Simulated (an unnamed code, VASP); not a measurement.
## C in VASP and in the unnamed code

```xyz
8
Lattice="-2.4291 2.4291 2.4291 2.4291 -2.4291 2.4291 2.4291 2.4291 -2.4291" Properties=species:S:1:pos:R:3 pbc="T T T"
C    -1.0027    0.5784    0.7906
C     1.6385    1.6385    1.6385
C     0.7906   -0.7906    0.7906
C     0.7906    0.7906   -0.7906
C     1.6385   -1.6385    1.6385
C     0.7906    0.7906    0.7906
C    -1.6385    1.6385    1.6385
C     1.6385    1.6385   -1.6385
```

Alike in both runs: task single point; functional r2SCAN; k mesh 8 × 8 × 8; occupations gaussian, width 0.05 eV; no spin polarisation.

```csv
,VASP,unnamed code
version,VASP 6.6.1,unnamed code
potentials or method,"VASP PAW PBE potentials, release 64 (C)","scalar-relativistic, plane waves, PAW"
plane-wave cutoff (eV),660,500
valence electrons in the cell,32,32
```

The unnamed code gave:

```
gap on the k mesh at the Fermi level (eV)                     : 1.33
least direct gap on the mesh (eV)                             : 2.48
pressure (GPa)                                                : 4.0
traceless stress, the component that is largest in VASP (GPa) : 16.39
rms of the force components (eV/Å)                            : 2.417
```

Task: What did VASP give for the same quantities?

Result: gap on the k mesh at the Fermi level (eV): 1.32; least direct gap on the mesh (eV): 2.45; pressure (GPa): 4.2; traceless stress, the component that is largest in VASP (GPa): 16.56; rms of the force components (eV/Å): 2.433.

VASP's potentials were made for PBE, not for r2SCAN. Atom by atom the forces differ by 0.033 eV/Å (rms over components).

Cost of the runs:

- unnamed code: 36 s of wall time on 2 threads of an Arm Neoverse V2, started by `dft run input.yaml --threads 2 --pin off --max-ram 5120MiB --backend cpu --events-out ev --progress --plain --runs-dir out`.

Each time is that of a single run on a shared host, so it is rough. A time includes anything else that the run computed. The unnamed code was a development build.
